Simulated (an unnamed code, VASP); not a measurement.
## AlGa3N4 in VASP and in the unnamed code

```
CELL_PARAMETERS angstrom
5.13892 0.00000 0.00002
0.00000 3.16341 0.00000
-0.00369 0.00000 5.47699
ATOMIC_POSITIONS crystal
Al 0.00058 0.50046 0.66730
Ga 0.49917 0.49942 0.33506
Ga 0.49925 0.00474 0.83146
Ga 0.99986 0.99560 0.16619
N 0.11941 0.49652 0.34060
N 0.11733 0.00046 0.82593
N 0.62024 0.99955 0.16619
N 0.63175 0.50377 0.66727
```

Change from the starting cell: mode 4 (143.8 1/cm) frozen in, largest displacement +0.015 Å.

Alike in both runs: task single point; functional r2SCAN; k mesh 6 × 8 × 4; occupations gaussian, width 0.05 eV; no spin polarisation.

|  | VASP | unnamed code |
| --- | --- | --- |
| version | VASP 6.6.1 | unnamed code |
| potentials or method | VASP PAW PBE potentials, release 64 (Al, Ga_d, N) | scalar-relativistic, plane waves, PAW |
| plane-wave cutoff (eV) | 520 | 500 |
| valence electrons in the cell | 62 | 62 |

The unnamed code gave:

| Quantity | Value |
| --- | --- |
| gap on the k mesh at the Fermi level (eV) | 2.89 |
| least direct gap on the mesh (eV) | 2.89 |
| pressure (GPa) | 0.0 |
| traceless stress, the component that is largest in VASP (GPa) | 0.00 |
| rms of the force components (eV/Å) | 0.023 |

Estimate VASP's values.

gap on the k mesh at the Fermi level (eV): 2.88; least direct gap on the mesh (eV): 2.88; pressure (GPa): 0.8; traceless stress, the component that is largest in VASP (GPa): 0.06; rms of the force components (eV/Å): 0.038.

VASP's potentials were made for PBE, not for r2SCAN. Atom by atom the forces differ by 0.030 eV/Å (rms over components). With one functional, cell and mesh, what is left measures potentials, basis and numerics.

How long it took:

|  | VASP | unnamed code |
| --- | --- | --- |
| wall time | not given | 9.1 s |
| run on | 1 core | 2 threads |
| processor | Intel Xeon 6975P-C (Granite Rapids) | AMD EPYC 9R45 (Zen 5) |
| launch command | `mpirun -np 1 vasp_std > vasp.out` | `dft run input.yaml --threads 2 --pin off --max-ram 5120MiB --backend cpu --events-out ev --progress --plain --runs-dir out` |

Each time is that of a single run on a shared host, so it is rough. A run may also have computed things that aren't shown. The unnamed code was a development build. These times show the scale of the cost.
